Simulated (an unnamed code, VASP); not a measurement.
**H2Os in VASP and in the unnamed code**

```
H Os
1.0
     2.07029   -2.11044    0.00000
     2.07029    2.11044    0.00000
     0.00000    0.00000    5.05996
H Os
2 1
Direct
  0.82381 0.17619 0.50000
  0.17619 0.82381 0.50000
  0.50000 0.50000 0.50000
```

Alike in both runs: task single point; functional PBE; k mesh 6 × 6 × 4; occupations gaussian, width 0.1 eV; no spin polarisation.

```csv
,VASP,unnamed code
version,VASP 6.6.1,unnamed code
potentials or method,"VASP PAW PBE potentials, release 64 (H, Os)","scalar-relativistic, plane waves, PAW"
plane-wave cutoff (eV),520,420
valence electrons in the cell,10,18
```

The unnamed code gave:

| Item | Value |
| --- | --- |
| gap on the k mesh at the Fermi level (eV) | none |
| pressure (GPa) | 18.9 |
| traceless stress, the component that is largest in VASP (GPa) | 64.62 |
| rms of the force components (eV/Å) | 4.494 |

Question: Which values does VASP return?

Answer: gap on the k mesh at the Fermi level (eV): none; pressure (GPa): 19.8; traceless stress, the component that is largest in VASP (GPa): 66.59; rms of the force components (eV/Å): 4.633.

Atom by atom the forces differ by 0.139 eV/Å (rms over components). A gap of «none» marks a metal or a gap that the smearing closes. The functional is the same, so the differences come from potentials, cutoffs and numerics. VASP's potentials hold 10 valence electrons a cell and the unnamed code's 18, so a difference there can come from the potentials and not from the codes.

Spin-orbit coupling is off throughout.

Time and hardware:

- unnamed code: 2.5 s of wall time on 1 thread of an Arm Neoverse N1, started by `dft run input.yaml --threads 1 --pin off --max-ram 2560MiB --backend cpu --events-out ev --progress --plain --runs-dir out`.

Each run was timed once on a shared host, so it is rough. A run may also have computed things that aren't shown. The unnamed code was a development build. These times show the scale of the cost.
